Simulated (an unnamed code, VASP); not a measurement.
Sn2GeN2: VASP beside the unnamed code

```
Sn Ge N
1.0
     3.14695    0.00000    0.00000
    -1.57347    2.72534    0.00000
     0.00000    0.00000    9.85066
Sn Ge N
2 1 2
Direct
  0.33333 0.66667 0.31640
  0.66667 0.33333 0.68360
  0.00000 0.00000 0.00000
  0.33333 0.66667 0.10242
  0.66667 0.33333 0.89758
```

Change from the starting cell: species swapped into the NiH2O2 type (P-3m1, No. 164).

Alike in both runs: functional PBE; k mesh 12 × 12 × 4; occupations gaussian, width 0.1 eV; no spin polarisation.

The unnamed code relaxed the structure, and its values are those at the end. VASP's run is a single point on that final structure, the one shown.

```csv
,VASP,unnamed code
version,VASP 6.6.1,unnamed code
potentials or method,"VASP PAW PBE potentials, release 64 (Sn_d, Ge_d, N)","scalar-relativistic, plane waves, PAW"
plane-wave cutoff (eV),520,420
valence electrons in the cell,52,52
```

The unnamed code gave:

| Item | Value |
| --- | --- |
| gap on the k mesh at the Fermi level (eV) | none |
| pressure (GPa) | 0.0 |
| rms of the force components (eV/Å) | 0.002 |

Estimate VASP's values.

gap on the k mesh at the Fermi level (eV): none; pressure (GPa): 0.0; rms of the force components (eV/Å): 0.009.

A gap of «none» marks a metal or a gap that the smearing closes. The functional is the same, so the differences come from potentials, cutoffs and numerics.

Cost of the runs:

- unnamed code: 67 s of wall time on 1 thread of an Intel Xeon Platinum 8259CL (Skylake/Cascade Lake), started by `dft run input.yaml --threads 1 --pin off --max-ram 2560MiB --backend cpu --events-out ev --progress --plain --runs-dir out`.

Each run was timed once on a host shared with other jobs, which can slow it. The unnamed code's time covers its whole relaxation, of 5 steps. The unnamed code was a development build. These times show the scale of the cost.
